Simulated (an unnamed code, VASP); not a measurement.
One calculation of CsLi26H27, two programs

```xyz
54
Lattice="0.0000 6.1102 6.1102 6.1102 0.0000 6.1102 6.1102 6.1102 0.0000" Properties=species:S:1:pos:R:3 pbc="T T T"
Cs    0.0000    0.0000    0.0000
Li    2.1242    2.1242    0.0000
Li    3.9860    3.9860    0.0000
Li    2.1242    0.0000    2.1242
Li    4.0977    2.0126    2.0126
Li    6.1102    3.9860    2.1242
Li    3.9860    0.0000    3.9860
Li    6.1103    2.1242    3.9860
Li    8.1228    4.0977    4.0977
Li    0.0000    2.1242    2.1242
Li    2.0126    4.0977    2.0126
Li    3.9860    6.1102    2.1242
Li    2.0126    2.0126    4.0977
Li    4.0977    4.0977    4.0977
Li    6.1102    6.1102    4.1435
Li    3.9860    2.1242    6.1102
Li    6.1102    4.1435    6.1102
Li    8.0770    6.1102    6.1102
Li    0.0000    3.9860    3.9860
Li    2.1242    6.1103    3.9860
Li    4.0977    8.1228    4.0977
Li    2.1242    3.9860    6.1103
Li    4.1435    6.1102    6.1102
Li    6.1102    8.0770    6.1102
Li    4.0977    4.0977    8.1228
Li    6.1102    6.1102    8.0770
Li    8.1228    8.1228    8.1228
H     2.0139    2.0139    2.0139
H     4.0963    4.0963    2.0139
H     6.1102    6.1102    2.4663
H     4.0963    2.0139    4.0963
H     6.1102    4.0733    4.0733
H     8.1472    6.1102    4.0733
H     6.1102    2.4663    6.1102
H     8.1472    4.0733    6.1102
H     9.7542    6.1102    6.1102
H     2.0139    4.0963    4.0963
H     4.0733    6.1102    4.0733
H     6.1102    8.1472    4.0733
H     4.0733    4.0733    6.1102
H     6.1102    6.1102    6.1102
H     8.1472    8.1472    6.1102
H     6.1103    4.0733    8.1472
H     8.1472    6.1102    8.1472
H    10.2066    8.1242    8.1242
H     2.4663    6.1102    6.1102
H     4.0733    8.1472    6.1103
H     6.1102    9.7542    6.1102
H     4.0733    6.1103    8.1472
H     6.1102    8.1472    8.1472
H     8.1242   10.2066    8.1242
H     6.1102    6.1102    9.7542
H     8.1242    8.1242   10.2066
H    10.2066   10.2066   10.2066
```

Alike in both runs: functional PBE; k mesh 3 × 3 × 3; occupations fermi-dirac, width 0.01 eV; no spin polarisation.

The unnamed code relaxed the structure, and its values are those at the end. VASP's run is a single point on that final structure, the one shown.

|  | VASP | unnamed code |
| --- | --- | --- |
| version | VASP 6.6.1 | unnamed code |
| potentials or method | VASP PAW PBE potentials, release 64 (Cs_sv, Li_sv, H) | plane-wave PAW, scalar-relativistic |
| plane-wave cutoff (eV) | 520 | 420 |
| valence electrons in the cell | 114 | 114 |

VASP gave:

```
gap on the k mesh at the Fermi level (eV) : 3.04
rms of the force components (eV/Å)        : 0.007
```

Problem. What did the unnamed code give for the same quantities?

Solution. gap on the k mesh at the Fermi level (eV): 3.06; rms of the force components (eV/Å): 0.004.

With one functional, cell and mesh, what is left measures potentials, basis and numerics. The unnamed code's warnings: stress scf threshold loose.

Spin-orbit coupling is off throughout. Noted on VASP's run: the cutoff is under 1.25 times that of the potentials, so the pressure is a little rough.

Time and hardware:

|  | unnamed code | VASP |
| --- | --- | --- |
| wall time | 53 s | not given |
| run on | 1 thread | 1 core |
| processor | Intel Xeon 6975P-C (Granite Rapids) | AMD EPYC 7R13 (Zen 3) |
| launch command | `dft run input.yaml --threads 1 --pin off --max-ram 2560MiB --backend cpu --events-out ev --progress --plain --runs-dir out` | `mpirun -np 1 vasp_std > vasp.out` |

Each time is that of a single run on a shared host, so it is rough. The unnamed code's time covers its whole relaxation, of 5 steps. The unnamed code was a development build.
